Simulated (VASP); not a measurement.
# Te2Mo in VASP: further runs, part 2 of 2

VASP 6.6.1.

**4. Single point, HSE06 (strain +3.0%)**

Input file POSCAR:

```
Te2Mo
1.0
    3.6682019942      0.0000000000      0.0000000000
   -1.8341009971      3.1767561132      0.0000000000
    0.0000000000      0.0000000000     31.5341825584
Mo Te
1 2
Direct
    0.3333333333      0.6666666667      0.2854045759
    0.6666666667      0.3333333333      0.3409950233
    0.6666666667      0.3333333333      0.2298141285
```

Input file INCAR.step1:

```
SYSTEM = Te2Mo
PREC     = Accurate       ! precision mode
ENCUT    = 520            ! plane-wave cutoff, eV
EDIFF    = 1E-5           ! SCF threshold, eV
ISMEAR   = 0              ! smearing method
SIGMA    = 0.01           ! smearing width, eV
LREAL    = .False.        ! projectors in reciprocal space
LASPH    = .True.         ! aspherical terms in the spheres
NELM     = 60             ! most SCF steps
ALGO     = Normal         ! electronic algorithm
ISIF     = 2              ! what is computed and relaxed
LWAVE    = .True.         ! write WAVECAR
LCHARG   = .False.        ! write CHGCAR
LDIPOL   = .True.       
IDIPOL   = 3            
DIPOL    = 0.5 0.5 0.285
NBANDS   = 20             ! bands
GGA      = PE             ! functional
```

Input file INCAR.step2:

```
SYSTEM = Te2Mo
PREC     = Accurate       ! precision mode
ENCUT    = 520            ! plane-wave cutoff, eV
EDIFF    = 1E-7           ! SCF threshold, eV
ISMEAR   = 0              ! smearing method
SIGMA    = 0.01           ! smearing width, eV
LREAL    = .False.        ! projectors in reciprocal space
LASPH    = .True.         ! aspherical terms in the spheres
NELM     = 60             ! most SCF steps
ALGO     = Normal         ! electronic algorithm
ISIF     = 2              ! what is computed and relaxed
LWAVE    = .False.        ! write WAVECAR
LCHARG   = .False.        ! write CHGCAR
LDIPOL   = .True.       
IDIPOL   = 3            
DIPOL    = 0.5 0.5 0.285
GGA      = PE             ! functional
LHFCALC  = .True.         ! exact exchange
HFSCREEN = 0.2079         ! screening, 1/A
PRECFOCK = Normal       
NBANDS   = 20             ! bands
ISTART   = 1
```

Input file KPOINTS:

```
regular mesh
0
Gamma
  6 6 1
  0 0 0
```

Potentials or basis: VASP PAW PBE potentials, release 64 (Mo_sv, Te).

Command:

```console
> cat potpaw_PBE.64/Mo_sv/POTCAR potpaw_PBE.64/Te/POTCAR > POTCAR
> cp INCAR.step1 INCAR
> mpirun -np 1 vasp_std > vasp.out
> cp INCAR.step2 INCAR
> mpirun -np 1 vasp_std > vasp.out
```

OUTCAR:

```text
SYSTEM = Te2Mo
   PREC = Accurate
   ENCUT = 520
   EDIFF = 1E-7
   ISMEAR = 0
   LREAL = .False.
   LASPH = .True.
   NELM = 60
   ISIF = 2
   GGA = PE
   LHFCALC = .True.
   HFSCREEN = 0.2079
   PRECFOCK = Normal
   ISTART = 1

 ion  position               nearest neighbor table
   1  0.333  0.667  0.285-   2 2.75   3 2.75   2 2.75   3 2.75   2 2.75   3 2.75
   2  0.667  0.333  0.341-   1 2.75   1 2.75   1 2.75   3 3.51
   3  0.667  0.333  0.230-   1 2.75   1 2.75   1 2.75   2 3.51

  LATTYP: Found a hexagonal cell.
 ALAT       =     3.6682019942
 C/A-ratio  =     8.5966319762

  Lattice vectors:

 A1 = (   3.6682019942,   0.0000000000,   0.0000000000)
 A2 = (  -1.8341009971,   3.1767561132,   0.0000000000)
 A3 = (   0.0000000000,   0.0000000000,  31.5341825584)

Analysis of symmetry for initial positions (statically):
=====================================================================
 Subroutine PRICEL returns:
 Original cell was already a primitive cell.

 Routine SETGRP: Setting up the symmetry group for a
 hexagonal supercell.

 Subroutine GETGRP returns: Found 12 space group operations
 (whereof  6 operations were pure point group operations)
 out of a pool of 24 trial point group operations.

The static configuration has the point symmetry C_3v.
 The point group associated with its full space group is D_3h.

Analysis of symmetry for dynamics (positions and initial velocities):
=====================================================================
 Subroutine PRICEL returns:
 Original cell was already a primitive cell.

 Routine SETGRP: Setting up the symmetry group for a
 hexagonal supercell.

 Subroutine GETGRP returns: Found 12 space group operations
 (whereof  6 operations were pure point group operations)
 out of a pool of 24 trial point group operations.

The dynamic configuration has the point symmetry C_3v.
 The point group associated with its full space group is D_3h.

 Subroutine INISYM returns: Found 12 space group operations
[... 112 lines left out ...]
   NKREDZ  =     1    reduce k-point grid by
   AEXX    =    0.2500 exact exchange contribution
   HFSCREEN=    0.2079 screening length (either q_TF or 0.3 A-1)
   HFSCREENC=   0.2079 screening length for correlation (either q_TF or 0.3 A-1)
   ENCUTFOCK=  -1.0 apply spherical cutoff to Coloumb kernel
   IVDW    =     0    specifies the selected vdW correction
   LEPSILON=     F    determine dielectric tensor
   LRPA    =     F    only Hartree local field effects (RPA)
 non-spin polarized calculation
 Gauss-broadening in eV      SIGMA  =   0.01
  energy-cutoff  :      520.00
  volume of cell :      367.47
 maximum number of plane-waves:      9951
 NGX is ok and might be reduce to    28
  NGX = 24; NGY = 24; NGZ =180

 number of electron      25.9999999 magnetization

 dipolmoment           0.000000      0.000000      0.000024 electrons x Angstroem

 Free energy of the ion-electron system (eV)
  ---------------------------------------------------
  ext. energy  EPLUGINS =         0.00000000
  ---------------------------------------------------
  free energy    TOTEN  =       -21.66083527 eV

  energy without entropy =      -21.66083527  energy(sigma->0) =      -21.66083527

 E-fermi :  -2.6087     XC(G=0):  -2.1519

 val. band max:       -2.7273861462   @ k =   0.3333   0.3333   0.0000
 cond. band min:      -1.5418136976   @ k =   0.3333   0.3333   0.0000
 fundamental gap:      1.1855724486
 Fermi energy:        -2.6086984342

 k-point     1 :       0.0000    0.0000    0.0000
  band No.  band energies     occupation
      1     -67.5132      2.00000
      2     -40.1786      2.00000
      3     -40.1477      2.00000
      4     -40.1477      2.00000
      5     -16.2376      2.00000
      6     -15.0534      2.00000
[... 150 lines left out ...]
     19       3.2999      0.00000
     20       5.3723      0.00000

------------------------ aborting loop because EDIFF is reached ----------------------------------------

 vacuum level on the upper side and lower side of the slab       (xc-potential included)         0.002         0.002

  FORCE on cell =-STRESS in cart. coord.  units (eV):
  Direction    XX          YY          ZZ          XY          YZ          ZX
  --------------------------------------------------------------------------------------
  -------------------------------------------------------------------------------------
  Total       -3.6600857     -3.6600857     -1.0078951      0.0000000      0.0000000      0.0000000
  in kB      -15.9581719    -15.9581719     -4.3944771      0.0000000      0.0000000      0.0000000
  external PRESSURE =     -12.1036070 kB  Pullay stress =       0.0000000 kB

 VOLUME and BASIS-vectors are now :
 -----------------------------------------------------------------------------
  energy-cutoff  :      520.00
  volume of cell :      367.47
      direct lattice vectors                 reciprocal lattice vectors
     3.668201994  0.000000000  0.000000000     0.272613123  0.157393260  0.000000000
    -1.834100997  3.176756113  0.000000000     0.000000000  0.314786519  0.000000000
     0.000000000  0.000000000 31.534182558     0.000000000  0.000000000  0.031711620

 POSITION                                       TOTAL-FORCE (eV/Angst)
 -----------------------------------------------------------------------------------
     -0.00000      2.11784      9.00000        -0.000000      0.000000      0.000000
      1.83410      1.05892     10.75300         0.000000     -0.000000     -0.285044
      1.83410      1.05892      7.24700         0.000000     -0.000000      0.285044
 -----------------------------------------------------------------------------------
    total drift:                               -0.000002      0.000001      0.000073

  FREE ENERGIE OF THE ION-ELECTRON SYSTEM (eV)
  ---------------------------------------------------
  free  energy   TOTEN  =       -21.6608352736 eV

  energy  without entropy=      -21.6608352736  energy(sigma->0) =      -21.66083527

 vacuum level on the upper side and lower side of the slab         2.650         2.649
```

OUTCAR.step1:

```text
SYSTEM = Te2Mo
   PREC = Accurate
   ENCUT = 520
   EDIFF = 1E-5
   ISMEAR = 0
   LREAL = .False.
   LASPH = .True.
   NELM = 60
   ISIF = 2
[... 374 lines left out ...]
      1.83410      1.05892     10.75300         0.000000      0.000000      0.225818
      1.83410      1.05892      7.24700         0.000000      0.000000     -0.225818
 -----------------------------------------------------------------------------------
    total drift:                                0.000000     -0.000000     -0.000130

  FREE ENERGIE OF THE ION-ELECTRON SYSTEM (eV)
  ---------------------------------------------------
  free  energy   TOTEN  =       -17.9508920724 eV

  energy  without entropy=      -17.9508920724  energy(sigma->0) =      -17.95089207

 vacuum level on the upper side and lower side of the slab         2.641         2.641
```

Run time: 66 min. Hardware: 1 thread of Oxide Virtual Turin-like, shared host; peak memory 0.64 GiB.

Results:

```yaml
Free_energy: -21.6608 eV
Largest_force: 0.285 eV/Å
Band_gap_on_the_k_mesh: 1.19 eV
```

Forces on the atoms (eV/Å):
```
Mo   0.000  0.000  0.000
Te   0.000  0.000 -0.285
Te   0.000  0.000  0.285
```

Levels at points of the mesh, in eV from the valence-band top:
```
           k point  band 10  band 11  band 12  band 13  band 14  band 15  band 16  band 17
(0.00, 0.00, 0.00)    -1.46    -1.19    -1.19    -0.14     3.38     3.38     3.73     3.73
(0.50, 0.00, 0.00)    -2.66    -1.55    -0.74    -0.71     1.66     2.07     3.90     4.30
```

Caveat: the cell differs from its parent crystal (strain +3.0%); the PAW data sets were made with another functional, which shifts forces and pressure a little; spin-orbit coupling is left out, which moves the levels of the heavy elements.

**5. Single point, HSE06 (strain +2.0%)**

Input file POSCAR:

```
Te2Mo
1.0
    3.6325883826      0.0000000000      0.0000000000
   -1.8162941913      3.1459138208      0.0000000000
    0.0000000000      0.0000000000     31.5341825584
Mo Te
1 2
Direct
    0.3333333333      0.6666666667      0.2854045759
    0.6666666667      0.3333333333      0.3413558521
    0.6666666667      0.3333333333      0.2294532997
```

Input file INCAR.step1:

```
PREC = Accurate
ENCUT = 520
EDIFF = 1E-5
ISMEAR = 0
SIGMA = 0.01
LREAL = False
LASPH = True
NELM = 60
ALGO = Normal
ISIF = 2
LWAVE = True
LCHARG = False
LDIPOL = True
IDIPOL = 3
DIPOL = 0.5 0.5 0.285
GGA = PE
NBANDS = 20
```

Input file INCAR.step2:

```
PREC = Accurate
ENCUT = 520
EDIFF = 1E-6
ISMEAR = 0
SIGMA = 0.01
LREAL = False
LASPH = True
NELM = 60
ALGO = Normal
ISIF = 2
LWAVE = False
LCHARG = False
LDIPOL = True
IDIPOL = 3
DIPOL = 0.5 0.5 0.285
GGA = PE
LHFCALC = True
HFSCREEN = 0.2079
PRECFOCK = Normal
ISTART = 1
NBANDS = 20
```

Input file KPOINTS:

```
Automatic mesh
0
Gamma
  6 6 1
```

Command:

```console
> cat potpaw_PBE.64/Mo_sv/POTCAR potpaw_PBE.64/Te/POTCAR > POTCAR
> cp INCAR.step1 INCAR
> mpirun -np 1 vasp_std > vasp.out
> cp INCAR.step2 INCAR
> mpirun -np 1 vasp_std > vasp.out
```

Wall time 83 min (1 thread of Oxide Virtual Turin-like, shared host); peak memory 0.64 GiB.

The run converged. Its results:

```
Free energy            : -21.7189 eV
Largest force          : 0.288 eV/Å
Band gap on the k mesh : 1.27 eV
```

Forces on the atoms (eV/Å):
```
Mo   0.000  0.000  0.000
Te   0.000  0.000 -0.288
Te   0.000  0.000  0.288
```

Levels at points of the mesh, in eV from the valence-band top:
```tsv
k point	band 11	band 12	band 13	band 14	band 15	band 16
(0.00, 0.00, 0.00)	-1.16	-1.16	-0.25	3.45	3.45	3.81
(0.50, 0.00, 0.00)	-1.65	-0.76	-0.67	1.71	2.15	3.91
```

Caveat: the cell differs from its parent crystal (strain +2.0%); the PAW data sets were made with another functional, which shifts forces and pressure a little; spin-orbit coupling is left out, which moves the levels of the heavy elements.

**6. Single point, HSE06 (strain +4.0%)**

Input file POSCAR:

```
Te2Mo
1.0
    3.7038156058      0.0000000000      0.0000000000
   -1.8519078029      3.2075984055      0.0000000000
    0.0000000000      0.0000000000     31.5341825584
Mo Te
1 2
Direct
    0.3333333333      0.6666666667      0.2854045759
    0.6666666667      0.3333333333      0.3406346220
    0.6666666667      0.3333333333      0.2301745298
```

Input file INCAR.step1:

```
SYSTEM = Te2Mo
ALGO = Normal
DIPOL = 0.5 0.5 0.285
EDIFF = 1E-5
ENCUT = 520
GGA = PE
IDIPOL = 3
ISIF = 2
ISMEAR = 0
LASPH = .True.
LCHARG = .False.
LDIPOL = .True.
LREAL = .False.
LWAVE = .True.
NBANDS = 20
NELM = 100
PREC = Accurate
SIGMA = 0.01
```

Input file INCAR.step2:

```
SYSTEM = Te2Mo
ALGO = Normal
DIPOL = 0.5 0.5 0.285
EDIFF = 1E-7
ENCUT = 520
GGA = PE
HFSCREEN = 0.2079
IDIPOL = 3
ISIF = 2
ISMEAR = 0
ISTART = 1
LASPH = .True.
LCHARG = .False.
LDIPOL = .True.
LHFCALC = .True.
LREAL = .False.
LWAVE = .False.
NBANDS = 20
NELM = 100
PREC = Accurate
PRECFOCK = Normal
SIGMA = 0.01
```

Input file KPOINTS:

```
k-points
0
Gamma
  6 6 1
  0 0 0
```

Potentials or basis: VASP PAW PBE potentials, release 64 (Mo_sv, Te).

Command:

```console
> cat potpaw_PBE.64/Mo_sv/POTCAR potpaw_PBE.64/Te/POTCAR > POTCAR
> cp INCAR.step1 INCAR
> mpirun -np 1 vasp_std > vasp.out
> cp INCAR.step2 INCAR
> mpirun -np 1 vasp_std > vasp.out
```

It took 1.8 h on 1 thread of Oxide Virtual Turin-like, shared host; peak memory 0.64 GiB.

It converged, with:

| Quantity | Value |
| --- | --- |
| Free energy | -21.5904 eV |
| Largest force | 0.276 eV/Å |
| Band gap on the k mesh | 1.11 eV |

Forces on the atoms (eV/Å):
```
Mo   0.000  0.000  0.000
Te   0.000  0.000 -0.276
Te   0.000  0.000  0.276
```

Levels at points of the mesh, in eV from the valence-band top:
```csv
k point,band 10,band 11,band 12,band 13,band 14,band 15,band 16,band 17
"(0.00, 0.00, 0.00)",-1.31,-1.21,-1.21,-0.04,3.31,3.31,3.67,3.67
"(0.50, 0.00, 0.00)",-2.65,-1.45,-0.81,-0.66,1.61,2.00,3.88,4.27
```

Caveat: the cell differs from its parent crystal (strain +4.0%); the PAW data sets were made with another functional, which shifts forces and pressure a little; spin-orbit coupling is left out, which moves the levels of the heavy elements.

**7. Summary**

| cell | gap on the mesh (eV) | largest force (eV/Å) |
| --- | --- | --- |
| a = 3.526, b = 3.526, c = 31.534 Å, angles 90.0, 90.0, 120.0°, 3 atoms, atomic positions A | 1.56 | 0.31 |
| a = 3.561, b = 3.561, c = 31.534 Å, angles 90.0, 90.0, 120.0°, 3 atoms, atomic positions B | 1.45 | 0.30 |
| a = 3.668, b = 3.668, c = 31.534 Å, angles 90.0, 90.0, 120.0°, 3 atoms, atomic positions C | 1.19 | 0.29 |
| a = 3.633, b = 3.633, c = 31.534 Å, angles 90.0, 90.0, 120.0°, 3 atoms, atomic positions D | 1.27 | 0.29 |
| a = 3.704, b = 3.704, c = 31.534 Å, angles 90.0, 90.0, 120.0°, 3 atoms, atomic positions E | 1.11 | 0.28 |

Alike in all rows: task single point; level HSE06; potentials or basis VASP PAW PBE potentials, release 64 (Mo_sv, Te); no spin polarisation; k mesh 6 × 6 × 1; cutoff (eV) 520; smearing gaussian 0.01 eV.

Caveats: the PAW data sets were made with another functional, which shifts forces and pressure a little; spin-orbit coupling is left out, which moves the levels of the heavy elements.

Absolute energies hang on the potentials; compare differences alone.
